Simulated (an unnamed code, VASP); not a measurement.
One calculation of Mg5Te3, two programs

```
CELL_PARAMETERS angstrom
3.86773 0.00000 0.00000
0.00000 3.86773 0.00000
0.00000 0.00000 13.61314
ATOMIC_POSITIONS crystal
Mg 0.00000 0.00000 0.24739
Mg 0.00000 0.00000 0.75261
Mg 0.00000 0.00000 0.00000
Mg 0.50000 0.50000 0.37922
Mg 0.50000 0.50000 0.62078
Te 0.50000 0.50000 0.14266
Te 0.50000 0.50000 0.85734
Te 0.00000 0.00000 0.50000
```

Change from the starting cell: species swapped into the Ti3Pd5 type (P4/mmm, No. 123).

Alike in both runs: task relaxation of cell and atoms; functional PBE; k mesh 8 × 8 × 4; occupations gaussian, width 0.1 eV; no spin polarisation.

```csv
,VASP,unnamed code
version,VASP 6.6.1,unnamed code
potentials or method,"VASP PAW PBE potentials, release 64 (Mg, Te)","scalar-relativistic, plane waves, PAW"
plane-wave cutoff (eV),600,420
valence electrons in the cell,28,98
```

The unnamed code gave:

```
gap on the k mesh at the Fermi level, each at its own relaxed structure (eV)  : none
relaxed volume (Å³/atom)                                                      : 24.94
relaxed length of the cell vector where the two differ most in proportion (Å) : 13.024
```

Q: What did VASP give for the same quantities?

A: gap on the k mesh at the Fermi level, each at its own relaxed structure (eV): none; relaxed volume (Å³/atom): 24.88; relaxed length of the cell vector where the two differ most in proportion (Å): 12.999.

A gap of «none» marks a metal or a gap that the smearing closes. VASP's potentials hold 28 valence electrons a cell and the unnamed code's 98, so a difference there can come from the potentials and not from the codes.

Spin-orbit coupling is off throughout.

How long it took:

|  | VASP | unnamed code |
| --- | --- | --- |
| wall time | not given | 239 s |
| run on | 1 core | 1 thread |
| processor | Intel Xeon Platinum 8259CL (Skylake/Cascade Lake) | Intel Xeon Platinum 8259CL (Skylake/Cascade Lake) |
| launch command | `mpirun -np 1 vasp_std > vasp.out` | `dft run input.yaml --threads 1 --pin off --max-ram 2560MiB --backend cpu --events-out ev --progress --plain --runs-dir out` |

Each run was timed once on a shared host, so it is rough. The unnamed code's time covers its whole relaxation, of 6 steps. The unnamed code was a development build. These times show the scale of the cost.
